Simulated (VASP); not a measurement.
A run of VASP 6.6.1 is set up as follows.

The input INCAR:

```
SYSTEM = Sn2C3
PREC     = Accurate       ! precision mode
ENCUT    = 600            ! plane-wave cutoff, eV
EDIFF    = 1E-6           ! SCF threshold, eV
ISMEAR   = 0              ! smearing method
SIGMA    = 0.2            ! smearing width, eV
LREAL    = .False.        ! projectors in reciprocal space
LASPH    = .True.         ! aspherical terms in the spheres
NELM     = 120            ! most SCF steps
ALGO     = Normal         ! electronic algorithm
ISIF     = 2              ! what is computed and relaxed
LWAVE    = .False.        ! write WAVECAR
LCHARG   = .False.        ! write CHGCAR
GGA      = PE             ! functional
NBANDS   = 28             ! bands
GGA_COMPAT= .False.
```

The input KPOINTS:

```
Automatic mesh
0
Gamma
  5 5 2
  0 0 0
```

POSCAR

```
Sn2C3
1.0
    3.3204537633      0.0000000000      0.0000000000
   -1.6602268816      2.8755973111      0.0000000000
    0.0000000000      0.0000000000      8.1377748513
Sn C
2 3
Direct
    0.3333333333      0.6666666667      0.8298882194
    0.6666666667      0.3333333333      0.1701117806
    0.5000000000      0.0000000000      0.5000000000
    0.0000000000      0.5000000000      0.5000000000
    0.5000000000      0.5000000000      0.5000000000
```

Potentials or basis: VASP PAW PBE potentials, release 64 (Sn_d, C).

Command:

```sh
$ cat potpaw_PBE.64/Sn_d/POTCAR potpaw_PBE.64/C/POTCAR > POTCAR
$ mpirun -np 1 vasp_std > vasp.out
```

Task: Predict the largest force.

Result: 0.075 eV/Å.

Task: Estimate the pressure.

Result: -0.3 GPa.

Forces on the atoms (eV/Å):
```
Sn   0.000  0.000  0.075
Sn   0.000  0.000 -0.075
C    0.000  0.000  0.000
C    0.000  0.000  0.000
C    0.000  0.000  0.000
```

Caveat: the k points lie up to 0.44 Å⁻¹ apart, too coarse for converged energies and pressures of a metal.

Cost: the PBE single point behind this (5 atoms in its input) took 34 s on one MPI rank of Intel Xeon 8481C. The host was shared, so the time is rough.
